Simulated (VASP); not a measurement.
Set up this calculation in VASP 6.6.1, as the native input.

```
Task                   : single point
Functional             : r2SCAN
Potentials or basis    : VASP PAW PBE potentials, release 64 (Zn, S)
Cutoff                 : 520 eV
k mesh                 : 6 × 6 × 4
Occupations            : gaussian, width 0.05 eV
Spin                   : no spin polarisation
Dipole correction      : no
Further INCAR settings : ALGO = Normal; EDIFF = 1e-06; NBANDS = 26
```

The system is ZnS.

```
Zn S
1.0
     3.81100    0.00000    0.00000
    -1.90550    3.30042    0.00000
     0.00000    0.00000    6.23400
Zn S
2 2
Direct
  0.26748 0.61846 0.07218
  0.66667 0.33333 0.50000
  0.33333 0.66667 0.38500
  0.66667 0.33333 0.88500
```

This cell differs from its parent crystal: atom 1 (Zn) moved by (-0.225, +0.450) A along [1 1 0] and z.

The input as run:

POSCAR

```
ZnS
1.0
    3.8109987816      0.0000000000      0.0000000000
   -1.9054993908      3.3004217586      0.0000000000
    0.0000000000      0.0000000000      6.2340000000
Zn S
2 2
Direct
    0.2674831703      0.6184610016      0.0721847931
    0.6666666667      0.3333333333      0.5000000000
    0.3333333333      0.6666666667      0.3850000000
    0.6666666667      0.3333333333      0.8850000000
```

INCAR.step1

```
SYSTEM = ZnS
PREC = Accurate ; ENCUT = 520
ISMEAR = 0 ; SIGMA = 0.05
LREAL = .False. ; LASPH = .True.
NELM = 60 ; NBANDS = 26
GGA = PE ; ALGO = Normal
EDIFF = 1E-4 ; LWAVE = .True.
LCHARG = .False.
```

INCAR.step2

```
SYSTEM = ZnS
PREC = Accurate ; ENCUT = 520
EDIFF = 1E-6 ; ISMEAR = 0
SIGMA = 0.05 ; LREAL = .False.
LASPH = .True. ; NELM = 60
ALGO = Normal ; ISIF = 2
LWAVE = .False. ; LCHARG = .False.
METAGGA = R2SCAN ; LMIXTAU = .True.
NBANDS = 26 ; ISTART = 1
```

KPOINTS

```
Automatic mesh
0
Gamma
  6 6 4
  0 0 0
```

Potentials or basis: VASP PAW PBE potentials, release 64 (Zn, S).

The run is started by

```sh
$ cat potpaw_PBE.64/Zn/POTCAR potpaw_PBE.64/S/POTCAR > POTCAR
$ cp INCAR.step1 INCAR
$ mpirun -np 1 vasp_std > vasp.out
$ cp INCAR.step2 INCAR
$ mpirun -np 1 vasp_std > vasp.out
```

It gave:

```
Pressure               : 4.6 GPa
Largest force          : 6.148 eV/Å
Band gap on the k mesh : 1.96 eV
```

Caveat: the cell differs from its parent crystal (atom 1 (Zn) moved by (-0.225, +0.450) A along [1 1 0] and z); the stress differs along the axes, from -1 to 15 GPa; the PAW data sets were made with another functional, which shifts forces and pressure a little.

Wall time 8 min on 1 thread of Intel(R) Xeon(R) 6975P-C (Granite Rapids), with other jobs on the host, peak memory 0.27 GiB.
